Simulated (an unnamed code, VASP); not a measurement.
One calculation of MgO, two programs

```xyz
12
Lattice="-3.4518 0.0000 0.0000 -1.7259 -2.9893 0.0000 -0.5753 -0.9964 12.4189" Properties=species:S:1:pos:R:3 pbc="T T T"
Mg   -3.4518   -1.9929    1.0351
Mg   -3.4518   -1.9929    5.1748
Mg   -3.4518   -1.9929    9.3144
Mg   -1.7259   -0.9964   11.3842
Mg   -1.7259   -0.9964    3.1049
Mg   -1.7259   -0.9964    7.2446
O    -3.4518   -1.9929   11.3842
O    -3.4518   -1.9929    3.1049
O    -3.4518   -1.9929    7.2446
O    -1.7259   -0.9964    1.0351
O    -1.7259   -0.9964    5.1748
O    -1.7259   -0.9964    9.3144
```

Alike in both runs: task single point; functional LDA; k mesh 8 × 8 × 2; occupations gaussian, width 0.05 eV; no spin polarisation.

```csv
,VASP,unnamed code
version,VASP 6.6.1,unnamed code
potentials or method,"VASP PAW LDA potentials, release 64 (Mg, O), cutoff 520 eV","scalar-relativistic, plane waves, PAW"
valence electrons in the cell,48,96
```

```csv
,VASP,unnamed code,unnamed code less VASP
gap on the k mesh at the Fermi level (eV),2.66,2.67,+0.015
least direct gap on the mesh (eV),2.66,2.67,+0.015
pressure (GPa),-1.2,0.5,+1.72
"traceless stress, the component that is largest in VASP (GPa)",6.37,6.27,-0.105
rms of the force components (eV/Å),0.677,0.663,-0.0140
```

LDA's correlation is that of Perdew and Zunger in VASP and of Perdew and Wang (1992) in the unnamed code. Atom by atom the forces differ by 0.016 eV/Å (rms over components). VASP's potentials hold 48 valence electrons a cell and the unnamed code's 96, so a difference there can come from the potentials and not from the codes.

Time and hardware:

- unnamed code: 42 s of wall time on 2 threads of an Intel Xeon at 2.5 GHz (Skylake/Cascade Lake), started by `dft run input.yaml --threads 2 --pin off --max-ram 4096MiB --backend cpu --events-out ev --progress --plain --runs-dir out`.

Each run was timed once on a host shared with other jobs, which can slow it. A run may also have computed things that aren't shown. The unnamed code was a development build. These times show the scale of the cost.
